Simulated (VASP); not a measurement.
# SiC (P6_3mc) in VASP: relaxation of cell and atoms with r2SCAN

Aim: the relaxation of cell and atoms of SiC with r2SCAN.

Everything below comes from runs of VASP 6.6.1. Logs are shortened: lines on timing, memory, paths and dates and some standing lists are left out, and cuts for length are marked.

### 1 The cell of the first run

Symmetry: P6_3mc, No. 186, hexagonal system. Conventional cell: a = 3.095 Å, b = 3.095 Å, c = 15.186 Å, α = 90.00°, β = 90.00°, γ = 120.00°. Si (site symmetry 3m) has 4 C at 1.90 Å within 2.5 Å. Si (site symmetry 3m) has 4 C at 1.89 to 1.90 Å within 2.5 Å. Si (site symmetry 3m) has 4 C at 1.89 to 1.90 Å within 2.5 Å. C (site symmetry 3m) has 4 Si at 1.89 to 1.90 Å within 2.5 Å. C (site symmetry 3m) has 4 Si at 1.90 Å within 2.5 Å. Within 2.5 Å of C (site symmetry 3m) lie 4 Si at 1.89 to 1.90 Å.

### 2 Relaxation of cell and atoms, r2SCAN

POSCAR

```
SiC
1.0
    3.0949980798      0.0000000000      0.0000000000
   -1.5474990399      2.6803469618      0.0000000000
    0.0000000000      0.0000000000     15.1864402053
Si C
6 6
Direct
    0.0000000000      0.0000000000      0.1250399229
    0.0000000000      0.0000000000      0.6250399229
    0.3333333333      0.6666666667      0.2918177964
    0.6666666667      0.3333333333      0.7918177964
    0.3333333333      0.6666666667      0.9583095055
    0.6666666667      0.3333333333      0.4583095055
    0.0000000000      0.0000000000     -0.0003123160
    0.0000000000      0.0000000000      0.4996876840
    0.3333333333      0.6666666667      0.1668296848
    0.6666666667      0.3333333333      0.6668296848
    0.3333333333      0.6666666667      0.8333154064
    0.6666666667      0.3333333333      0.3333154064
```

INCAR.step1

```
  PREC = Accurate
  ENCUT = 600
  ISMEAR = -1
  SIGMA = 0.02
  LREAL = F
  LASPH = T
  NELM = 60
  GGA = PE
  ALGO = Normal
  EDIFF = 1E-4
  LWAVE = T
  LCHARG = F
  KPAR = 2
```

INCAR.step2

```
  PREC = Accurate
  ENCUT = 600
  EDIFF = 1E-6
  ISMEAR = -1
  SIGMA = 0.02
  LREAL = F
  LASPH = T
  NELM = 60
  ALGO = Normal
  ISIF = 3
  LWAVE = F
  LCHARG = F
  METAGGA = R2SCAN
  LMIXTAU = T
  IBRION = 2
  NSW = 80
  EDIFFG = -0.005
  ISTART = 1
  KPAR = 2
```

KPOINTS

```
Automatic mesh
0
Gamma
  12 12 2
```

Potentials or basis: VASP PAW PBE potentials, release 64 (Si, C).

On the command line:

```console
cat potpaw_PBE.64/Si/POTCAR potpaw_PBE.64/C/POTCAR > POTCAR
cp INCAR.step1 INCAR
mpirun -np 2 vasp_std > vasp.out
cp INCAR.step2 INCAR
mpirun -np 2 vasp_std > vasp.out
```

OUTCAR:

```text
PREC = Accurate
   ENCUT = 600
   EDIFF = 1E-6
   ISMEAR = -1
   LREAL = F
   LASPH = T
   NELM = 60
   ISIF = 3
   METAGGA = R2SCAN
   IBRION = 2
   NSW = 80
   EDIFFG = -0.005
   ISTART = 1

 ion  position               nearest neighbor table
   1  0.000  0.000  0.125-   9 1.90   9 1.90   9 1.90   7 1.90   5 3.10   5 3.10   5 3.10   3 3.10
                             3 3.10   3 3.10
   2  0.000  0.000  0.625-  10 1.90  10 1.90  10 1.90   8 1.90   6 3.10   6 3.10   6 3.10   4 3.10
                             4 3.10   4 3.10
   3  0.333  0.667  0.292-  12 1.89  12 1.89  12 1.89   9 1.90   6 3.10   6 3.10   6 3.10   1 3.10
                             1 3.10   1 3.10
   4  0.667  0.333  0.792-  11 1.89  11 1.89  11 1.89  10 1.90   5 3.10   5 3.10   5 3.10   2 3.10
                             2 3.10   2 3.10
   5  0.333  0.667  0.958-   7 1.89   7 1.89   7 1.89  11 1.90   4 3.10   4 3.10   4 3.10   1 3.10
                             1 3.10   1 3.10
   6  0.667  0.333  0.458-   8 1.89   8 1.89   8 1.89  12 1.90   3 3.10   3 3.10   3 3.10   2 3.10
                             2 3.10   2 3.10
   7  0.000  0.000  1.000-   5 1.89   5 1.89   5 1.89   1 1.90
   8  0.000  0.000  0.500-   6 1.89   6 1.89   6 1.89   2 1.90
   9  0.333  0.667  0.167-   1 1.90   1 1.90   1 1.90   3 1.90
  10  0.667  0.333  0.667-   2 1.90   2 1.90   2 1.90   4 1.90
  11  0.333  0.667  0.833-   4 1.89   4 1.89   4 1.89   5 1.90
  12  0.667  0.333  0.333-   3 1.89   3 1.89   3 1.89   6 1.90

  LATTYP: Found a hexagonal cell.
 ALAT       =     3.0949980798
 C/A-ratio  =     4.9067688618

  Lattice vectors:

 A1 = (   3.0949980798,   0.0000000000,   0.0000000000)
 A2 = (  -1.5474990399,   2.6803469618,   0.0000000000)
 A3 = (   0.0000000000,   0.0000000000,  15.1864402053)

Analysis of symmetry for initial positions (statically):
=====================================================================
 Subroutine PRICEL returns:
 Original cell was already a primitive cell.

 Routine SETGRP: Setting up the symmetry group for a
 hexagonal supercell.

 Subroutine GETGRP returns: Found 12 space group operations
 (whereof  6 operations were pure point group operations)
 out of a pool of 24 trial point group operations.

The static configuration has the point symmetry C_3v.
 The point group associated with its full space group is C_6v.

Analysis of symmetry for dynamics (positions and initial velocities):
=====================================================================
 Subroutine PRICEL returns:
 Original cell was already a primitive cell.

 Routine SETGRP: Setting up the symmetry group for a
 hexagonal supercell.

 Subroutine GETGRP returns: Found 12 space group operations
 (whereof  6 operations were pure point group operations)
 out of a pool of 24 trial point group operations.

The dynamic configuration has the point symmetry C_3v.
 The point group associated with its full space group is C_6v.

 Subroutine INISYM returns: Found 12 space group operations
 (whereof  6 operations are pure point group operations),
 and found     1 'primitive' translations

----------------------------------------------------------------------------------------

                                     Primitive cell

  volume of cell :     125.9817

  direct lattice vectors                    reciprocal lattice vectors
     3.094998080  0.000000000  0.000000000     0.323101978  0.186543014  0.000000000
    -1.547499040  2.680346962  0.000000000     0.000000000  0.373086027  0.000000000
     0.000000000  0.000000000 15.186440205     0.000000000  0.000000000  0.065848216

  length of vectors
     3.094998080  3.094998080 15.186440205     0.373086027  0.373086027  0.065848216

  position of ions in fractional coordinates (direct lattice)
     0.000000000  0.000000000  0.125039923
     0.000000000  0.000000000  0.625039923
     0.333333333  0.666666667  0.291817796
     0.666666667  0.333333333  0.791817796
     0.333333333  0.666666667  0.958309505
     0.666666667  0.333333333  0.458309505
     0.000000000  0.000000000  0.999687684
     0.000000000  0.000000000  0.499687684
     0.333333333  0.666666667  0.166829685
     0.666666667  0.333333333  0.666829685
     0.333333333  0.666666667  0.833315406
     0.666666667  0.333333333  0.333315406

  ion indices of the primitive-cell ions
   primitive index   ion index
                 1           1
                 2           2
                 3           3
                 4           4
                 5           5
                 6           6
                 7           7
                 8           8
                 9           9
                10          10
                11          11
                12          12

----------------------------------------------------------------------------------------

 KPOINTS: Automatic mesh

Automatic generation of k-mesh.
 Grid dimensions read from file:
 generate k-points for:   12   12    2

 Generating k-lattice:

  Cartesian coordinates                     Fractional coordinates (reciprocal lattice)
     0.026925165  0.015545251  0.000000000     0.083333333  0.000000000  0.000000000
     0.000000000  0.031090502  0.000000000     0.000000000  0.083333333  0.000000000
     0.000000000  0.000000000  0.032924108     0.000000000  0.000000000  0.500000000

  Length of vectors
     0.031090502  0.031090502  0.032924108

  Shift w.r.t. Gamma in fractional coordinates (k-lattice)
     0.000000000  0.000000000  0.000000000

 Subroutine IBZKPT returns following result:
 ===========================================

 Found     38 irreducible k-points:

 Following reciprocal coordinates:
            Coordinates               Weight
  0.000000  0.000000  0.000000      1.000000
  0.083333  0.000000  0.000000      6.000000
  0.166667  0.000000  0.000000      6.000000
  0.250000  0.000000  0.000000      6.000000
  0.333333  0.000000  0.000000      6.000000
  0.416667  0.000000  0.000000      6.000000
[... 16 lines left out ...]
  0.250000  0.000000  0.500000      6.000000
  0.333333  0.000000  0.500000      6.000000
 [... further k-points ...]
   k-points           NKPTS =     38   k-points in BZ     NKDIM =     38   number of bands    NBANDS=     31
   number of dos      NEDOS =    301   number of ions     NIONS =     12
   total plane-waves  NPLWV =  98784
   dimension x,y,z NGX =    28 NGY =   28 NGZ =  126
   dimension x,y,z NGXF=    56 NGYF=   56 NGZF=  252
   ions per type =               6   6
   NGX,Y,Z   is equivalent  to a cutoff of  15.04, 15.04, 13.79 a.u.
   NGXF,Y,Z  is equivalent  to a cutoff of  30.08, 30.08, 27.59 a.u.
 SYSTEM =  unknown system
   PREC   = accura    normal or accurate (medium, high low for compatibility)
   ISTART =      1    job   : 0-new  1-cont  2-samecut
   ICHARG =      0    charge: 1-file 2-atom 10-const
   ISPIN  =      1    spin polarized calculation?
   LNONCOLLINEAR =      F non collinear calculations
   LSORBIT =      F    spin-orbit coupling
   LASPH  =      T    aspherical Exc in radial PAW
   ENCUT  =  600.0 eV  44.10 Ry    6.64 a.u.   6.18  6.18 30.33*2*pi/ulx,y,z
   NELM   =     60;   NELMIN=  2; NELMDL=  0     # of ELM steps
   EDIFF  = 0.1E-05   stopping-criterion for ELM
   LREAL  =      F    real-space projection
   EDIFFG = -.5E-02   stopping-criterion for IOM
   NSW    =     80    number of steps for IOM
   IBRION =      2    ionic relax: 0-MD 1-quasi-New 2-CG
   NFREE  =      1    steps in history (QN), initial steepest desc. (CG)
   ISIF   =      3    stress and relaxation
   ISYM   =      2    0-nonsym 1-usesym 2-fastsym
   POTIM  = 0.5000    time-step for ionic-motion
   TEBEG  =    0.0;   TEEND  =   0.0 temperature during run
   PSTRESS=    0.0 pullay stress
   NELECT =      48.0000    total number of electrons
   NUPDOWN=      -1.0000    fix difference up-down
   EMIN   =  10.00;   EMAX   =-10.00  energy-range for DOS
   EFERMI =   0.00;   METHOD = LEGACY
   ISMEAR =    -1;   SIGMA  =   0.02  broadening in eV -4-tet -1-fermi 0-gaus
   EFERMI_NEDOS =   21; number of points for ismear=-14 and -15
   IALGO  =     38    algorithm
   IMIX   =      4    mixing-type and parameters
     AMIX     =   0.40;   BMIX     =  1.00
     AMIX_MAG =   1.60;   BMIX_MAG =  1.00
  volume/ion in A,a.u.               =      10.50        70.85
  Fermi-wavevector in a.u.,A,eV,Ry     =   1.186823  2.242771 19.164485  1.408550
  Thomas-Fermi vector in A             =   2.322988
   LORBIT       =      0    0 simple, 1 ext, 2 COOP (PROOUT), +10 PAW based schemes
   METAGGA = R2SCAN    functional components
   LHFCALC =     F    Hartree Fock is set to
   AEXX    =    0.0000 exact exchange contribution
   IVDW    =     0    specifies the selected vdW correction
   LEPSILON=     F    determine dielectric tensor
   LRPA    =     F    only Hartree local field effects (RPA)
 conjugate gradient relaxation of ions
 non-spin polarized calculation
  energy-cutoff  :      600.00
  volume of cell :      125.98
 maximum number of plane-waves:      4232
 NGX is ok and might be reduce to    28

--------------------------------------- Ionic step        1  -------------------------------------------

 number of electron      47.9999999 magnetization

 Free energy of the ion-electron system (eV)
  ---------------------------------------------------
  ext. energy  EPLUGINS =         0.00000000
  ---------------------------------------------------
  free energy    TOTEN  =      -115.95239615 eV

  energy without entropy =     -115.95239615  energy(sigma->0) =     -115.95239615

------------------------ aborting loop because EDIFF is reached ----------------------------------------

  FORCE on cell =-STRESS in cart. coord.  units (eV):
  Direction    XX          YY          ZZ          XY          YZ          ZX
  --------------------------------------------------------------------------------------
  -------------------------------------------------------------------------------------
  Total       -3.0577400     -3.0577400     -2.9885998      0.0000000     -0.0000000      0.0000000
  in kB      -38.8869381    -38.8869381    -38.0076448      0.0000000     -0.0000000      0.0000000
  external PRESSURE =     -38.5938404 kB  Pullay stress =       0.0000000 kB
[... 215 lines left out ...]
  energy  without entropy=     -115.9791651746  energy(sigma->0) =     -115.97916517

--------------------------------------- Ionic step        6  -------------------------------------------

 number of electron      47.9999998 magnetization

 Free energy of the ion-electron system (eV)
  ---------------------------------------------------
  ext. energy  EPLUGINS =         0.00000000
  ---------------------------------------------------
  free energy    TOTEN  =      -115.97917866 eV

  energy without entropy =     -115.97917866  energy(sigma->0) =     -115.97917866

 E-fermi :   8.4758     XC(G=0): -11.9453

 val. band max:        8.0623940266   @ k =   0.0000   0.0000   0.0000
 cond. band min:      10.4615858084   @ k =   0.5000   0.0000   0.0000
 fundamental gap:      2.3991917817
 Fermi energy:         8.4757859420

 k-point     1 :       0.0000    0.0000    0.0000
  band No.  band energies     occupation
      1      -8.1955      2.00000
      2      -7.6542      2.00000
      3      -7.6175      2.00000
      4      -6.0775      2.00000
      5      -6.0463      2.00000
      6      -4.5596      2.00000
[... 805 lines left out ...]
     30      13.9248      0.00000
     31      14.7366      0.00000

 [... further k-points ...]

------------------------ aborting loop because EDIFF is reached ----------------------------------------

  FORCE on cell =-STRESS in cart. coord.  units (eV):
  Direction    XX          YY          ZZ          XY          YZ          ZX
  --------------------------------------------------------------------------------------
  -------------------------------------------------------------------------------------
  Total        0.0018214      0.0018214      0.0033891      0.0000000      0.0000000      0.0000000
  in kB        0.0235740      0.0235740      0.0438650      0.0000000      0.0000000      0.0000000
  external PRESSURE =       0.0303377 kB  Pullay stress =       0.0000000 kB
[... 27 lines left out ...]
  FREE ENERGIE OF THE ION-ELECTRON SYSTEM (eV)
  ---------------------------------------------------
  free  energy   TOTEN  =      -115.9791786551 eV

  energy  without entropy=     -115.9791786551  energy(sigma->0) =     -115.97917866

 reached required accuracy - stopping structural energy minimisation
```

Wall time 17 min (2 MPI ranks of AMD EPYC 9R45 (Zen 5), shared host); peak memory 0.39 GiB.

Results:

```
Free energy                           : -115.9792 eV
Relaxed volume                        : 10.32 Å³/atom
Relaxed cell                          : a = 3.077 Å, b = 3.077 Å, c = 15.099 Å, α = 90.00°, β = 90.00°, γ = 120.00°
Space group after relaxing (to 0.1 Å) : P6_3mc (No. 186)
Energy gained by relaxing             : 2.2 meV/atom
Ionic steps                           : 6
Pressure after relaxing               : 0.0 GPa
Band gap on the k mesh                : 2.40 eV (least direct gap 3.56 eV)
```

Step by step:
| step | energy change (eV) | largest force (eV/Å) | pressure (GPa) | volume (Å³) |
| --- | --- | --- | --- | --- |
| 1 | 0.0000 | 0.0063 | -3.86 | 125.98 |
| 2 | 0.0062 | 0.0162 | 4.55 | 121.43 |
| 3 | -0.0268 | 0.0050 | -0.05 | 123.80 |
| 4 | -0.0268 | 0.0052 | 0.08 | 123.75 |
| 5 | -0.0268 | 0.0057 | -0.09 | 123.83 |
| 6 | -0.0268 | 0.0006 | 0.00 | 123.79 |

Final structure:
```yaml
crystal:
  lattice:
    - [3.07683, 0.00000, 0.00000]
    - [-1.53841, 2.66461, 0.00000]
    - [0.00000, 0.00000, 15.09878]
  atoms:
    - { symbol: Si, position: [0.00000, 0.00000, 0.12504] }
    - { symbol: Si, position: [0.00000, 0.00000, 0.62504] }
    - { symbol: Si, position: [0.33333, 0.66667, 0.29182] }
    - { symbol: Si, position: [0.66667, 0.33333, 0.79182] }
    - { symbol: Si, position: [0.33333, 0.66667, 0.95830] }
    - { symbol: Si, position: [0.66667, 0.33333, 0.45830] }
    - { symbol: C, position: [0.00000, 0.00000, 0.99968] }
    - { symbol: C, position: [0.00000, 0.00000, 0.49968] }
    - { symbol: C, position: [0.33333, 0.66667, 0.16684] }
    - { symbol: C, position: [0.66667, 0.33333, 0.66684] }
    - { symbol: C, position: [0.33333, 0.66667, 0.83331] }
    - { symbol: C, position: [0.66667, 0.33333, 0.33331] }
```

Caveat: the PAW data sets were made with another functional, which shifts forces and pressure a little. r2SCAN opens gaps a little over a GGA but as a rule still falls short of measured ones.
